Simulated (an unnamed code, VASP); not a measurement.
# BeCd2Se3 in VASP and in the unnamed code

```
Be Cd Se
1.0
     5.19863    0.00000    0.00000
     0.00000    5.19863    0.00000
     0.00000    0.00000    5.29664
Be Cd Se
1 2 3
Cartesian
  0.0000 0.0000 2.6483
  0.0000 2.5993 1.2407
  2.5993 0.0000 4.0559
  2.5993 2.5993 0.0000
  0.0000 0.0000 0.0000
  2.5993 2.5993 2.6483
```

Change from the starting cell: species swapped into the Li3MnAs2 type (P-4m2, No. 115).

Alike in both runs: functional PBE; k mesh 4 × 4 × 4; occupations gaussian, width 0.1 eV; no spin polarisation.

The unnamed code relaxed the structure, and its values are those at the end. VASP's run is a single point on that final structure, the one shown.

```csv
,VASP,unnamed code
version,VASP 6.6.1,unnamed code
potentials or method,"VASP PAW PBE potentials, release 64 (Be, Cd, Se)","scalar-relativistic, plane waves, PAW"
plane-wave cutoff (eV),520,420
valence electrons in the cell,44,90
```

The unnamed code gave:

```
gap on the k mesh at the Fermi level (eV) : none
pressure (GPa)                            : 0.0
rms of the force components (eV/Å)        : 0.002
```

Which values does VASP return?

gap on the k mesh at the Fermi level (eV): none; pressure (GPa): 0.2; rms of the force components (eV/Å): 0.007.

A gap of «none» marks a metal or a gap that the smearing closes. VASP's potentials hold 44 valence electrons a cell and the unnamed code's 90, so a difference there can come from the potentials and not from the codes.

How long it took:

|  | VASP | unnamed code |
| --- | --- | --- |
| wall time | not given | 92 s |
| run on | 1 core | 1 thread |
| processor | Intel Xeon 6975P-C (Granite Rapids) | Intel Xeon 6975P-C (Granite Rapids) |
| launch command | `mpirun -np 1 vasp_std > vasp.out` | `dft run input.yaml --threads 1 --pin off --max-ram 2560MiB --backend cpu --events-out ev --progress --plain --runs-dir out` |

Each time is that of a single run on a shared host, so it is rough. The unnamed code's time covers its whole relaxation, of 12 steps. The unnamed code was a development build.
